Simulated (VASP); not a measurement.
Wanted: the native input for a VASP 6.6.1 run.

| Item | Value |
| --- | --- |
| Task | single point |
| Functional | PBE |
| Potentials or basis | VASP PAW PBE potentials, release 64 (Ru_pv, Ir) |
| Cutoff | 500 eV |
| k mesh | 12 × 12 × 1 |
| Occupations | gaussian, width 0.2 eV |
| Spin | no spin polarisation |
| Dipole correction | no |
| Second try | not_converged |
| Further INCAR settings | ALGO = All; EDIFF = 1e-06; NBANDS = 66 |

The structure of Ir3Ru2 lies in POSCAR:

```
Ir3Ru2
1.0
    2.7398362281      0.0000000000      0.0000000000
   -1.3699181140      2.3727677757      0.0000000000
    0.0000000000      0.0000000000     21.8756205000
Ru Ir
4 6
Direct
    0.6666666667      0.3333333333      0.0997930000
    0.6666666667      0.3333333333      0.2986790000
    0.6666666667      0.3333333333      0.7013210000
    0.6666666667      0.3333333333      0.9002070000
    0.3333333333      0.6666666667      0.0000000000
    0.3333333333      0.6666666667      0.1991900000
    0.3333333333      0.6666666667      0.3971630000
    0.3333333333      0.6666666667      0.6028370000
    0.3333333333      0.6666666667      0.8008100000
    0.6666666667      0.3333333333      0.5000000000
```

These files were run (other wordings do the same):

INCAR

```
PREC     = Accurate       # precision mode
ENCUT    = 500            # plane-wave cutoff, eV
EDIFF    = 1E-6           # SCF threshold, eV
ISMEAR   = 0              # smearing method
SIGMA    = 0.2            # smearing width, eV
LREAL    = F              # projectors in reciprocal space
LASPH    = T              # aspherical terms in the spheres
NELM     = 300            # most SCF steps
ALGO     = All            # electronic algorithm
ISIF     = 2              # what is computed and relaxed
LWAVE    = F              # write WAVECAR
LCHARG   = F              # write CHGCAR
GGA      = PE             # functional
NBANDS   = 66             # bands
GGA_COMPAT= F            
ISEARCH  = 1            
KPAR     = 4
```

KPOINTS

```
Automatic mesh
0
Gamma
  12 12 1
```

Potentials or basis: VASP PAW PBE potentials, release 64 (Ru_pv, Ir).

Launch:

```sh
$ cat potpaw_PBE.64/Ru_pv/POTCAR potpaw_PBE.64/Ir/POTCAR > POTCAR
$ mpirun -np 4 vasp_std > vasp.out
```

It gave:

| Property | Result |
| --- | --- |
| Pressure | 0.5 GPa |
| Largest force | 0.061 eV/Å |
| Band gap on the k mesh | zero (bands 55 and 56 overlap by 2.43 eV) |

Caveat: spin-orbit coupling is left out, which moves the levels of the heavy elements.

It took 3.6 min on 4 MPI ranks on Intel(R) Xeon(R) 6975P-C (Granite Rapids), with other jobs on the host, peak memory 0.44 GiB a rank.
